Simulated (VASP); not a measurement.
# SiO2 (P4_12_12) in VASP: a series of runs, part 2 of 3

VASP 6.6.1. Earlier steps stand in the parts before.

## Step 3: Electric field gradients, r2SCAN

File POSCAR:

```
SiO2
1.0
    4.9080000000      0.0000000000      0.0000000000
    0.0000000000      4.9080000000      0.0000000000
    0.0000000000      0.0000000000      6.7840000000
Si O
4 8
Direct
    0.3083000000      0.3083000000      0.0000000000
    0.1917000000      0.8083000000      0.2500000000
    0.6917000000      0.6917000000      0.5000000000
    0.8083000000      0.1917000000      0.7500000000
    0.2387000000      0.1161000000      0.1865000000
    0.3839000000      0.7387000000      0.4365000000
    0.7613000000      0.8839000000      0.6865000000
    0.6161000000      0.2613000000      0.9365000000
    0.7387000000      0.3839000000      0.5635000000
    0.8839000000      0.7613000000      0.3135000000
    0.2613000000      0.6161000000      0.0635000000
    0.1161000000      0.2387000000      0.8135000000
```

File INCAR.step1:

```
ALGO = Normal ; EDIFF = 1E-4
ENCUT = 520 ; GGA = PE
ISMEAR = -5 ; LASPH = True
LCHARG = False ; LREAL = False
LWAVE = True ; NBANDS = 44
NELM = 60 ; PREC = Accurate
SIGMA = 0.1
```

File INCAR.step2:

```
ALGO = Normal ; EDIFF = 1E-8
ENCUT = 520 ; ISIF = 2
ISMEAR = -5 ; ISTART = 1
LASPH = True ; LCHARG = False
LEFG = True ; LMIXTAU = True
LREAL = False ; LWAVE = False
METAGGA = R2SCAN ; NBANDS = 44
NELM = 60 ; PREC = Accurate
SIGMA = 0.1
```

File KPOINTS:

```
k-points
0
Gamma
  5 5 4
```

Potentials or basis: VASP PAW PBE potentials, release 64 (Si, O).

Started as:

```console
> cat potpaw_PBE.64/Si/POTCAR potpaw_PBE.64/O/POTCAR > POTCAR
> cp INCAR.step1 INCAR
> mpirun -np 1 vasp_std > vasp.out
> cp INCAR.step2 INCAR
> mpirun -np 1 vasp_std > vasp.out
```

OUTCAR:

```text
EDIFF = 1E-8
   ENCUT = 520
   ISIF = 2
   ISMEAR = -5
   ISTART = 1
   LASPH = True
   LREAL = False
   METAGGA = R2SCAN
   NELM = 60
   PREC = Accurate

 ion  position               nearest neighbor table
   1  0.308  0.308  0.000-   8 1.59  11 1.59   5 1.61  12 1.61   2 3.04   4 3.04   2 3.04   4 3.04

   2  0.192  0.808  0.250-   5 1.59  10 1.59   6 1.61  11 1.61   1 3.04   3 3.04   1 3.04   3 3.04

   3  0.692  0.692  0.500-   6 1.59   9 1.59   7 1.61  10 1.61   2 3.04   4 3.04   4 3.04   2 3.04

   4  0.808  0.192  0.750-   7 1.59  12 1.59   9 1.61   8 1.61   1 3.04   3 3.04   3 3.04   1 3.04

   5  0.239  0.116  0.187-   2 1.59   1 1.61
   6  0.384  0.739  0.437-   3 1.59   2 1.61
   7  0.761  0.884  0.687-   4 1.59   3 1.61
   8  0.616  0.261  0.937-   1 1.59   4 1.61
   9  0.739  0.384  0.563-   3 1.59   4 1.61
  10  0.884  0.761  0.313-   2 1.59   3 1.61
  11  0.261  0.616  0.063-   1 1.59   2 1.61
  12  0.116  0.239  0.813-   4 1.59   1 1.61

  LATTYP: Found a simple tetragonal cell.
 ALAT       =     4.9080000000
 C/A-ratio  =     1.3822330888

  Lattice vectors:

 A1 = (   4.9080000000,   0.0000000000,   0.0000000000)
 A2 = (   0.0000000000,   4.9080000000,   0.0000000000)
 A3 = (   0.0000000000,   0.0000000000,   6.7840000000)

Analysis of symmetry for initial positions (statically):
=====================================================================
 Subroutine PRICEL returns:
 Original cell was already a primitive cell.

 Routine SETGRP: Setting up the symmetry group for a
 simple tetragonal supercell.

 Subroutine GETGRP returns: Found  8 space group operations
 (whereof  2 operations were pure point group operations)
 out of a pool of 16 trial point group operations.

The static configuration has the point symmetry C_2 .
 The point group associated with its full space group is D_4 .

Analysis of symmetry for dynamics (positions and initial velocities):
=====================================================================
 Subroutine PRICEL returns:
 Original cell was already a primitive cell.

 Routine SETGRP: Setting up the symmetry group for a
 simple tetragonal supercell.

 Subroutine GETGRP returns: Found  8 space group operations
 (whereof  2 operations were pure point group operations)
 out of a pool of 16 trial point group operations.

The dynamic configuration has the point symmetry C_2 .
 The point group associated with its full space group is D_4 .

 Subroutine INISYM returns: Found  8 space group operations
 (whereof  2 operations are pure point group operations),
 and found     1 'primitive' translations

----------------------------------------------------------------------------------------

                                     Primitive cell

  volume of cell :     163.4161

  direct lattice vectors                    reciprocal lattice vectors
[... 153 lines left out ...]
 val. band max:        0.0456651407   @ k =   0.0000   0.0000   0.0000
 cond. band min:       6.5485060578   @ k =   0.0000   0.0000   0.0000
 fundamental gap:      6.5028409171
 Fermi energy:         0.0768403773

 k-point     1 :       0.0000    0.0000    0.0000
  band No.  band energies     occupation
      1     -20.5600      2.00000
      2     -19.6163      2.00000
      3     -19.6163      2.00000
      4     -18.4401      2.00000
      5     -18.4170      2.00000
      6     -18.3896      2.00000
[... 835 lines left out ...]
     43      11.9429      0.00000
     44      11.9429      0.00000

------------------------ aborting loop because EDIFF is reached ----------------------------------------

  FORCE on cell =-STRESS in cart. coord.  units (eV):
  Direction    XX          YY          ZZ          XY          YZ          ZX
  --------------------------------------------------------------------------------------
  -------------------------------------------------------------------------------------
  Total        6.2293073      6.2293073      2.4263562     -0.0000000     -0.0000000     -0.0000000
  in kB       61.0738632     61.0738632     23.7886714     -0.0000000     -0.0000000     -0.0000000
  external PRESSURE =      48.6454659 kB  Pullay stress =       0.0000000 kB

 VOLUME and BASIS-vectors are now :
 -----------------------------------------------------------------------------
  energy-cutoff  :      520.00
  volume of cell :      163.42
      direct lattice vectors                 reciprocal lattice vectors
     4.908000000  0.000000000  0.000000000     0.203748981  0.000000000  0.000000000
     0.000000000  4.908000000  0.000000000     0.000000000  0.203748981  0.000000000
     0.000000000  0.000000000  6.784000000     0.000000000  0.000000000  0.147405660

 POSITION                                       TOTAL-FORCE (eV/Angst)
 -----------------------------------------------------------------------------------
      1.51314      1.51314      0.00000        -0.537671     -0.537671     -0.000000
      0.94086      3.96714      1.69600         0.537671     -0.537671     -0.000000
      3.39486      3.39486      3.39200         0.537671      0.537671     -0.000000
      3.96714      0.94086      5.08800        -0.537671      0.537671     -0.000000
      1.17154      0.56982      1.26522         0.005269      0.737414     -0.209845
      1.88418      3.62554      2.96122        -0.737414      0.005269     -0.209845
      3.73646      4.33818      4.65722        -0.005269     -0.737414     -0.209845
      3.02382      1.28246      6.35322         0.737414     -0.005269     -0.209845
      3.62554      1.88418      3.82278         0.005269     -0.737414      0.209845
      4.33818      3.73646      2.12678        -0.737414     -0.005269      0.209845
      1.28246      3.02382      0.43078        -0.005269      0.737414      0.209845
      0.56982      1.17154      5.51878         0.737414      0.005269      0.209845
 -----------------------------------------------------------------------------------
    total drift:                                0.000000     -0.000000      0.000000

  FREE ENERGIE OF THE ION-ELECTRON SYSTEM (eV)
  ---------------------------------------------------
  free  energy   TOTEN  =      -119.0439473840 eV

  energy  without entropy=     -119.0439473840  energy(sigma->0) =     -119.04394738

 Electric field gradients (V/A^2)
---------------------------------------------------------------------
 ion       V_xx      V_yy      V_zz      V_xy      V_xz      V_yz
---------------------------------------------------------------------
   1      -3.354    -3.354     6.708     5.261     6.381    -6.381
   2      -3.354    -3.354     6.708    -5.261     6.381     6.381
   3      -3.354    -3.354     6.708     5.261    -6.381     6.381
   4      -3.354    -3.354     6.708    -5.261    -6.381    -6.381
   5     -44.107    39.548     4.559    20.142   -13.482   -51.514
   6      39.548   -44.107     4.559   -20.142    51.514   -13.482
   7     -44.107    39.548     4.559    20.142    13.482    51.514
   8      39.548   -44.107     4.559   -20.142   -51.514    13.482
   9     -44.107    39.548     4.559   -20.142    13.482   -51.514
  10      39.548   -44.107     4.559    20.142   -51.514   -13.482
  11     -44.107    39.548     4.559   -20.142   -13.482    51.514
  12      39.548   -44.107     4.559    20.142    51.514    13.482
---------------------------------------------------------------------

 Electric field gradients after diagonalization (V/A^2)
 (convention: |V_zz| > |V_xx| > |V_yy|)
----------------------------------------------------------------------
 ion       V_xx      V_yy      V_zz     asymmetry (V_yy - V_xx)/ V_zz
----------------------------------------------------------------------
   1      10.884     1.907   -12.790       0.702
   2      10.884     1.907   -12.790       0.702
   3      10.884     1.907   -12.790       0.702
   4      10.884     1.907   -12.790       0.702
   5     -48.828   -32.315    81.143       0.203
   6     -48.828   -32.315    81.143       0.203
   7     -48.828   -32.315    81.143       0.203
   8     -48.828   -32.315    81.143       0.203
   9     -48.828   -32.315    81.143       0.203
  10     -48.828   -32.315    81.143       0.203
  11     -48.828   -32.315    81.143       0.203
  12     -48.828   -32.315    81.143       0.203
----------------------------------------------------------------------

           NMR quadrupolar parameters

 Cq : quadrupolar parameter    Cq=e*Q*V_zz/h
 eta: asymmetry parameters     (V_yy - V_xx)/ V_zz
 Q  : nuclear electric quadrupole moment in mb (millibarn)
----------------------------------------------------------------------
 ion       Cq(MHz)       eta       Q (mb)
----------------------------------------------------------------------
   1      -0.031       0.702       1.000
   2      -0.031       0.702       1.000
   3      -0.031       0.702       1.000
   4      -0.031       0.702       1.000
   5       0.196       0.203       1.000
   6       0.196       0.203       1.000
   7       0.196       0.203       1.000
   8       0.196       0.203       1.000
   9       0.196       0.203       1.000
  10       0.196       0.203       1.000
  11       0.196       0.203       1.000
  12       0.196       0.203       1.000
----------------------------------------------------------------------
```

It took 6.5 min on 1 thread of AMD EPYC 9R45 (Zen 5), shared host; peak memory 0.3 GiB.

What came out:

| Quantity | Value |
| --- | --- |
| Free energy | -119.0439 eV |
| Pressure | 4.9 GPa |
| Largest force | 0.767 eV/Å |
| Band gap on the k mesh | 6.50 eV |
| Largest electric field gradient by atom | Si -12.8; O +81.1 V/Å² |

Forces in eV/Å, atoms in the order of the input:
```
Si  -0.538 -0.538  0.000
Si   0.538 -0.538  0.000
Si   0.538  0.538  0.000
Si  -0.538  0.538  0.000
O    0.005  0.737 -0.210
O   -0.737  0.005 -0.210
O   -0.005 -0.737 -0.210
O    0.737 -0.005 -0.210
O    0.005 -0.737  0.210
O   -0.737 -0.005  0.210
O   -0.005  0.737  0.210
O    0.737  0.005  0.210
```

Stress tensor (GPa, compression positive):
```
6.11 0.00 0.00
0.00 6.11 0.00
0.00 0.00 2.38
```

Levels at points of the mesh, in eV from the valence-band top:
| k point | band 28 | band 29 | band 30 | band 31 | band 32 | band 33 | band 34 | band 35 | band 36 | band 37 |
| --- | --- | --- | --- | --- | --- | --- | --- | --- | --- | --- |
| (0.00, 0.00, 0.00) | -1.39 | -0.76 | -0.37 | -0.37 | 0.00 | 6.50 | 9.77 | 9.77 | 10.41 | 10.41 |
| (0.00, 0.00, 0.50) | -0.95 | -0.65 | -0.65 | -0.39 | -0.39 | 7.85 | 7.85 | 10.37 | 10.37 | 10.87 |

Electric field gradients, principal values (V/Å²):
| atom | least | middle | greatest (by size) |
| --- | --- | --- | --- |
| 1 Si | 1.907 | 10.884 | -12.790 |
| 2 Si | 1.907 | 10.884 | -12.790 |
| 3 Si | 1.907 | 10.884 | -12.790 |
| 4 Si | 1.907 | 10.884 | -12.790 |
| 5 O | -32.315 | -48.828 | 81.143 |
| 6 O | -32.315 | -48.828 | 81.143 |
| 7 O | -32.315 | -48.828 | 81.143 |
| 8 O | -32.315 | -48.828 | 81.143 |
| 9 O | -32.315 | -48.828 | 81.143 |
| 10 O | -32.315 | -48.828 | 81.143 |
| 11 O | -32.315 | -48.828 | 81.143 |
| 12 O | -32.315 | -48.828 | 81.143 |

Caveat: the cell stands under pressure; without QUAD_EFG the Cq values of the log hold for a quadrupole moment of 1 mb, not for the nuclei; the PAW data sets were made with another functional, which shifts forces and pressure a little.

(Part 2 of 3 ends here.)
